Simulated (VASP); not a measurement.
A run of VASP 6.6.1 is set up as follows.

INCAR

```
SYSTEM = ZnSn2N3
ALGO     = Normal         ! electronic algorithm
EDIFF    = 1E-6           ! SCF threshold, eV
ENCUT    = 600            ! plane-wave cutoff, eV
GGA      = PE             ! functional
GGA_COMPAT= .False.      
ISIF     = 2              ! what is computed and relaxed
ISMEAR   = 0              ! smearing method
LASPH    = .True.         ! aspherical terms in the spheres
LCHARG   = .True.         ! write CHGCAR
LELF     = .True.         ! ELF
LREAL    = .False.        ! projectors in reciprocal space
LVHAR    = .True.       
LWAVE    = .False.        ! write WAVECAR
NBANDS   = 36             ! bands
NELM     = 120            ! most SCF steps
PREC     = Accurate       ! precision mode
SIGMA    = 0.2            ! smearing width, eV
```

KPOINTS

```
k-points
0
Gamma
  5 5 2
  0 0 0
```

The input POSCAR:

```
ZnSn2N3
1.0
    3.1511096380      0.0000000000      0.0000000000
    0.0000000000      3.1511096380      0.0000000000
    0.0000000000      0.0000000000      8.2145767399
Zn Sn N
1 2 3
Direct
    0.0000000000      0.0000000000      0.0000000000
    0.5000000000      0.0000000000      0.3351142090
    0.0000000000      0.5000000000      0.6648857910
    0.5000000000      0.0000000000      0.6181189350
    0.0000000000      0.5000000000      0.3818810650
    0.5000000000      0.5000000000      0.0000000000
```

Potentials or basis: VASP PAW PBE potentials, release 64 (Zn, Sn_d, N).

The run is started by

```console
$ cat potpaw_PBE.64/Zn/POTCAR potpaw_PBE.64/Sn_d/POTCAR potpaw_PBE.64/N/POTCAR > POTCAR
$ mpirun -np 1 vasp_std > vasp.out
```

What does it give for the largest force?

0.054 eV/Å.

Estimate the band gap on the k mesh.

zero (an odd number of electrons rules out a gap without spin polarisation).

Estimate the pressure.

0.2 GPa.

Forces on the atoms (eV/Å):
```
Zn   0.000  0.000  0.000
Sn   0.000  0.000 -0.054
Sn   0.000  0.000  0.054
N    0.000  0.000 -0.009
N    0.000  0.000  0.009
N    0.000  0.000  0.000
```

Caveat: the k points lie up to 0.40 Å⁻¹ apart, too coarse for converged energies and pressures of a metal; spin-orbit coupling is left out, which moves the levels of the heavy elements; an odd number of electrons without spin polarisation forces a metal; a magnetic or distorted state may lie lower.

The PBE single point behind this (6 atoms in its input) took 1.9 min on one MPI rank of Intel Xeon (Emerald Rapids). The host was shared with other jobs.
